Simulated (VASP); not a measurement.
# TiN (rocksalt type) (Fm-3m) in VASP: relaxation of cell and atoms with r2SCAN

Aim: the relaxation of cell and atoms of TiN (rocksalt type) with r2SCAN.

Program: VASP 6.6.1. These are calculated values, not measurements. Logs are shortened: lines on timing, memory, paths and dates and some standing lists are left out, and cuts for length are marked.

## Step 1: The cell of the first run

It takes space group Fm-3m (No. 225, cubic). Conventional cell: a = 4.309 Å, b = 4.309 Å, c = 4.309 Å, α = 90.00°, β = 90.00°, γ = 90.00°. Within 2.9 Å of Ti (site symmetry m-3m) lie 6 N at 2.15 Å. N (site symmetry m-3m) has 6 Ti at 2.15 Å within 2.9 Å.

## Step 2: Relaxation of cell and atoms, r2SCAN

File POSCAR:

```
TiN
1.0
    0.0000000000      2.1544346900      2.1544346900
    2.1544346900      0.0000000000      2.1544346900
    2.1544346900      2.1544346900      0.0000000000
Ti N
1 1
Direct
    0.0000000000      0.0000000000      0.0000000000
    0.5000000000      0.5000000000      0.5000000000
```

File INCAR.step1:

```
SYSTEM = TiN
PREC = Accurate
ENCUT = 660
ISMEAR = -1
SIGMA = 0.08
LREAL = .FALSE.
LASPH = .TRUE.
NELM = 120
GGA = PE
ALGO = Normal
EDIFF = 1E-5
LWAVE = .TRUE.
LCHARG = .FALSE.
GGA_COMPAT = .FALSE.
IBRION = 2
ISIF = 3
EDIFFG = -0.005
NELMIN = 4
NSW = 100
```

File INCAR.step2:

```
SYSTEM = TiN
PREC = Accurate
ENCUT = 660
EDIFF = 1E-7
ISMEAR = -1
SIGMA = 0.08
LREAL = .FALSE.
LASPH = .TRUE.
NELM = 120
ALGO = Normal
ISIF = 3
LWAVE = .FALSE.
LCHARG = .FALSE.
METAGGA = R2SCAN
LMIXTAU = .TRUE.
IBRION = 2
NSW = 60
EDIFFG = -0.005
ISTART = 1
GGA_COMPAT = .FALSE.
NELMIN = 4
```

File KPOINTS:

```
Automatic mesh
0
G
  17 17 17
  0 0 0
```

Potentials or basis: VASP PAW PBE potentials, release 64 (Ti_sv, N).

On the command line:

```
cat potpaw_PBE.64/Ti_sv/POTCAR potpaw_PBE.64/N/POTCAR > POTCAR
cp INCAR.step1 INCAR
mpirun -np 1 vasp_std > vasp.out
cp INCAR.step2 INCAR
mpirun -np 1 vasp_std > vasp.out
```

OUTCAR:

```text
SYSTEM = TiN
   PREC = Accurate
   ENCUT = 660
   EDIFF = 1E-7
   ISMEAR = -1
   LREAL = .FALSE.
   LASPH = .TRUE.
   NELM = 120
   ISIF = 3
   METAGGA = R2SCAN
   IBRION = 2
   NSW = 60
   EDIFFG = -0.005
   ISTART = 1
   NELMIN = 4

 ion  position               nearest neighbor table
   1  0.000  0.000  0.000-   2 2.15   2 2.15   2 2.15   2 2.15   2 2.15   2 2.15
   2  0.500  0.500  0.500-   1 2.15   1 2.15   1 2.15   1 2.15   1 2.15   1 2.15

  LATTYP: Found a face centered cubic cell.
 ALAT       =     4.3088693800

  Lattice vectors:

 A1 = (   0.0000000000,   2.1544346900,   2.1544346900)
 A2 = (   2.1544346900,   0.0000000000,   2.1544346900)
 A3 = (   2.1544346900,   2.1544346900,   0.0000000000)

Analysis of symmetry for initial positions (statically):
=====================================================================
 Subroutine PRICEL returns:
 Original cell was already a primitive cell.

 Routine SETGRP: Setting up the symmetry group for a
 face centered cubic supercell.

 Subroutine GETGRP returns: Found 48 space group operations
 (whereof 48 operations were pure point group operations)
 out of a pool of 48 trial point group operations.

The static configuration has the point symmetry O_h .

Analysis of symmetry for dynamics (positions and initial velocities):
=====================================================================
 Subroutine PRICEL returns:
 Original cell was already a primitive cell.

 Routine SETGRP: Setting up the symmetry group for a
 face centered cubic supercell.

 Subroutine GETGRP returns: Found 48 space group operations
 (whereof 48 operations were pure point group operations)
 out of a pool of 48 trial point group operations.

The dynamic configuration has the point symmetry O_h .

 Subroutine INISYM returns: Found 48 space group operations
 (whereof 48 operations are pure point group operations),
 and found     1 'primitive' translations

----------------------------------------------------------------------------------------

                                     Primitive cell

  volume of cell :      20.0000

  direct lattice vectors                    reciprocal lattice vectors
     0.000000000  2.154434690  2.154434690    -0.232079442  0.232079442  0.232079442
     2.154434690  0.000000000  2.154434690     0.232079442 -0.232079442  0.232079442
     2.154434690  2.154434690  0.000000000     0.232079442  0.232079442 -0.232079442

  length of vectors
     3.046830758  3.046830758  3.046830758     0.401973384  0.401973384  0.401973384

  position of ions in fractional coordinates (direct lattice)
     0.000000000  0.000000000  0.000000000
     0.500000000  0.500000000  0.500000000

  ion indices of the primitive-cell ions
   primitive index   ion index
                 1           1
                 2           2

----------------------------------------------------------------------------------------

 KPOINTS: Automatic mesh

Automatic generation of k-mesh.
 Grid dimensions read from file:
 generate k-points for:   17   17   17

 Generating k-lattice:

  Cartesian coordinates                     Fractional coordinates (reciprocal lattice)
    -0.013651732  0.013651732  0.013651732     0.058823529  0.000000000  0.000000000
     0.013651732 -0.013651732  0.013651732     0.000000000  0.058823529  0.000000000
     0.013651732  0.013651732 -0.013651732     0.000000000  0.000000000  0.058823529

  Length of vectors
     0.023645493  0.023645493  0.023645493

  Shift w.r.t. Gamma in fractional coordinates (k-lattice)
     0.000000000  0.000000000  0.000000000

 Subroutine IBZKPT returns following result:
 ===========================================

 Found    165 irreducible k-points:

 Following reciprocal coordinates:
            Coordinates               Weight
  0.000000  0.000000  0.000000      1.000000
  0.058824  0.000000  0.000000      8.000000
  0.117647  0.000000  0.000000      8.000000
  0.176471  0.000000  0.000000      8.000000
  0.235294  0.000000  0.000000      8.000000
  0.294118  0.000000  0.000000      8.000000
[... 16 lines left out ...]
 -0.176471  0.058824  0.000000     24.000000
 -0.117647  0.058824  0.000000     24.000000
 [... further k-points ...]
   k-points           NKPTS =    165   k-points in BZ     NKDIM =    165   number of bands    NBANDS=     12
   number of dos      NEDOS =    301   number of ions     NIONS =      2
   total plane-waves  NPLWV =  21952
   dimension x,y,z NGX =    28 NGY =   28 NGZ =   28
   dimension x,y,z NGXF=    56 NGYF=   56 NGZF=   56
   ions per type =               1   1
   NGX,Y,Z   is equivalent  to a cutoff of  15.28, 15.28, 15.28 a.u.
   NGXF,Y,Z  is equivalent  to a cutoff of  30.56, 30.56, 30.56 a.u.
 SYSTEM =  TiN
   PREC   = accura    normal or accurate (medium, high low for compatibility)
   ISTART =      1    job   : 0-new  1-cont  2-samecut
   ICHARG =      0    charge: 1-file 2-atom 10-const
   ISPIN  =      1    spin polarized calculation?
   LNONCOLLINEAR =      F non collinear calculations
   LSORBIT =      F    spin-orbit coupling
   LASPH  =      T    aspherical Exc in radial PAW
   ENCUT  =  660.0 eV  48.51 Ry    6.96 a.u.   6.38  6.38  6.38*2*pi/ulx,y,z
   NELM   =    120;   NELMIN=  4; NELMDL=  0     # of ELM steps
   EDIFF  = 0.1E-06   stopping-criterion for ELM
   LREAL  =      F    real-space projection
   EDIFFG = -.5E-02   stopping-criterion for IOM
   NSW    =     60    number of steps for IOM
   IBRION =      2    ionic relax: 0-MD 1-quasi-New 2-CG
   NFREE  =      1    steps in history (QN), initial steepest desc. (CG)
   ISIF   =      3    stress and relaxation
   ISYM   =      2    0-nonsym 1-usesym 2-fastsym
   POTIM  = 0.5000    time-step for ionic-motion
   TEBEG  =    0.0;   TEEND  =   0.0 temperature during run
   PSTRESS=    0.0 pullay stress
   NELECT =      17.0000    total number of electrons
   NUPDOWN=      -1.0000    fix difference up-down
   EMIN   =  10.00;   EMAX   =-10.00  energy-range for DOS
   EFERMI =   0.00;   METHOD = LEGACY
   ISMEAR =    -1;   SIGMA  =   0.08  broadening in eV -4-tet -1-fermi 0-gaus
   EFERMI_NEDOS =   21; number of points for ismear=-14 and -15
   IALGO  =     38    algorithm
   IMIX   =      4    mixing-type and parameters
     AMIX     =   0.40;   BMIX     =  1.00
     AMIX_MAG =   1.60;   BMIX_MAG =  1.00
  volume/ion in A,a.u.               =      10.00        67.48
  Fermi-wavevector in a.u.,A,eV,Ry     =   1.550771  2.930533 32.720545  2.404892
  Thomas-Fermi vector in A             =   2.655387
   LORBIT       =      0    0 simple, 1 ext, 2 COOP (PROOUT), +10 PAW based schemes
   METAGGA = R2SCAN    functional components
   LHFCALC =     F    Hartree Fock is set to
   AEXX    =    0.0000 exact exchange contribution
   IVDW    =     0    specifies the selected vdW correction
   LEPSILON=     F    determine dielectric tensor
   LRPA    =     F    only Hartree local field effects (RPA)
 conjugate gradient relaxation of ions
 non-spin polarized calculation
  energy-cutoff  :      660.00
  volume of cell :       20.00
 maximum number of plane-waves:       785
 NGX is ok and might be reduce to    28

--------------------------------------- Ionic step        1  -------------------------------------------

 number of electron      17.0000001 magnetization

 Free energy of the ion-electron system (eV)
  ---------------------------------------------------
  ext. energy  EPLUGINS =         0.00000000
  ---------------------------------------------------
  free energy    TOTEN  =       -25.98670026 eV

  energy without entropy =      -25.96845559  energy(sigma->0) =      -25.97757792

------------------------ aborting loop because EDIFF is reached ----------------------------------------

  FORCE on cell =-STRESS in cart. coord.  units (eV):
  Direction    XX          YY          ZZ          XY          YZ          ZX
  --------------------------------------------------------------------------------------
  -------------------------------------------------------------------------------------
  Total       -1.5934503     -1.5934503     -1.5934503     -0.0000000     -0.0000000      0.0000000
  in kB     -127.6494992   -127.6494992   -127.6494992     -0.0000000     -0.0000000      0.0000000
  external PRESSURE =    -127.6494992 kB  Pullay stress =       0.0000000 kB
[... 93 lines left out ...]
  energy  without entropy=      -26.0087472026  energy(sigma->0) =      -26.01720809

--------------------------------------- Ionic step        4  -------------------------------------------

 number of electron      16.9999999 magnetization

 Free energy of the ion-electron system (eV)
  ---------------------------------------------------
  ext. energy  EPLUGINS =         0.00000000
  ---------------------------------------------------
  free energy    TOTEN  =       -26.02568180 eV

  energy without entropy =      -26.00878527  energy(sigma->0) =      -26.01723353

 E-fermi :  11.6682     XC(G=0): -13.8819

 val. band max:       11.6494476841   @ k =  -0.1176   0.0588   0.0000
 cond. band min:      11.6837994661   @ k =   0.1765   0.0000   0.0000
 fundamental gap:      0.0343517819
 Fermi energy:        11.6681720216

 k-point     1 :       0.0000    0.0000    0.0000
  band No.  band energies     occupation
      1     -48.6992      2.00000
      2     -23.6368      2.00000
      3     -23.6368      2.00000
      4     -23.6368      2.00000
      5      -6.5977      2.00000
      6       9.2832      2.00000
      7       9.2832      2.00000
      8       9.2832      2.00000
      9      11.0474      1.99915
     10      11.0474      1.99915
     11      11.0474      1.99915
     12      12.2510      0.00137
[... 331 lines left out ...]
 k-point    24 :      -0.1176    0.0588    0.0000
  band No.  band energies     occupation
      1     -48.6795      2.00000
      2     -23.7670      2.00000
      3     -23.6645      2.00000
      4     -23.6403      2.00000
      5      -6.1875      2.00000
      6       7.4610      2.00000
      7       7.8911      2.00000
      8       8.3127      2.00000
      9      11.3334      1.97001
     10      11.6494      1.11650
     11      11.9048      0.09879
     12      13.1898      0.00000

 [... further k-points ...]

------------------------ aborting loop because EDIFF is reached ----------------------------------------

  FORCE on cell =-STRESS in cart. coord.  units (eV):
  Direction    XX          YY          ZZ          XY          YZ          ZX
  --------------------------------------------------------------------------------------
  -------------------------------------------------------------------------------------
  Total       -0.0000474     -0.0000474     -0.0000474     -0.0000000      0.0000000      0.0000000
  in kB       -0.0039819     -0.0039819     -0.0039819     -0.0000000      0.0000000      0.0000000
  external PRESSURE =      -0.0039819 kB  Pullay stress =       0.0000000 kB
[... 17 lines left out ...]
  FREE ENERGIE OF THE ION-ELECTRON SYSTEM (eV)
  ---------------------------------------------------
  free  energy   TOTEN  =       -26.0256818023 eV

  energy  without entropy=      -26.0087852675  energy(sigma->0) =      -26.01723353

 reached required accuracy - stopping structural energy minimisation
```

Run time: 40 min. Hardware: 1 thread of Oxide Virtual Turin-like, shared host; peak memory 0.19 GiB.

Results:

- Free energy: -26.0257 eV
- Relaxed volume: 9.53 Å³/atom
- Relaxed cell: a = 2.998 Å, b = 2.998 Å, c = 2.998 Å, α = 60.00°, β = 60.00°, γ = 60.00°
- Space group after relaxing (to 0.1 Å): Fm-3m (No. 225)
- Energy gained by relaxing: 19.5 meV/atom
- Ionic steps: 4
- Pressure after relaxing: 0.0 GPa
- Band gap on the k mesh: zero (an odd number of electrons rules out a gap without spin polarisation)

The path:
| step | energy change (eV) | largest force (eV/Å) | pressure (GPa) | volume (Å³) |
| --- | --- | --- | --- | --- |
| 1 | 0.0000 | 0.0000 | -12.76 | 20.00 |
| 2 | 0.0499 | 0.0000 | 23.63 | 17.78 |
| 3 | -0.0390 | 0.0000 | -0.26 | 19.08 |
| 4 | -0.0390 | 0.0000 | 0.00 | 19.06 |

Final structure:
```cif
data_structure
_symmetry_space_group_name_H-M 'P 1'
_symmetry_Int_Tables_number 1
_cell_length_a 2.9983
_cell_length_b 2.9983
_cell_length_c 2.9983
_cell_angle_alpha 60.000
_cell_angle_beta 60.000
_cell_angle_gamma 60.000
_cell_volume 19.06
loop_
_atom_site_label
_atom_site_type_symbol
_atom_site_fract_x
_atom_site_fract_y
_atom_site_fract_z
_atom_site_occupancy
Ti1 Ti 0.00000 0.00000 0.00000 1
N1 N 0.50000 0.50000 0.50000 1
```

Levels at points of the mesh, in eV from the Fermi level:
| k point | band 7 | band 8 | band 9 | band 10 | band 11 | band 12 |
| --- | --- | --- | --- | --- | --- | --- |
| (0.00, 0.00, 0.00) | -2.38 | -2.38 | -0.62 | -0.62 | -0.62 | 0.58 |

Caveat: the PAW data sets were made with another functional, which shifts forces and pressure a little; an odd number of electrons without spin polarisation forces a metal; a magnetic or distorted state may lie lower.

The gap in the log of VASP goes by the Fermi energy; the results here count the filled bands.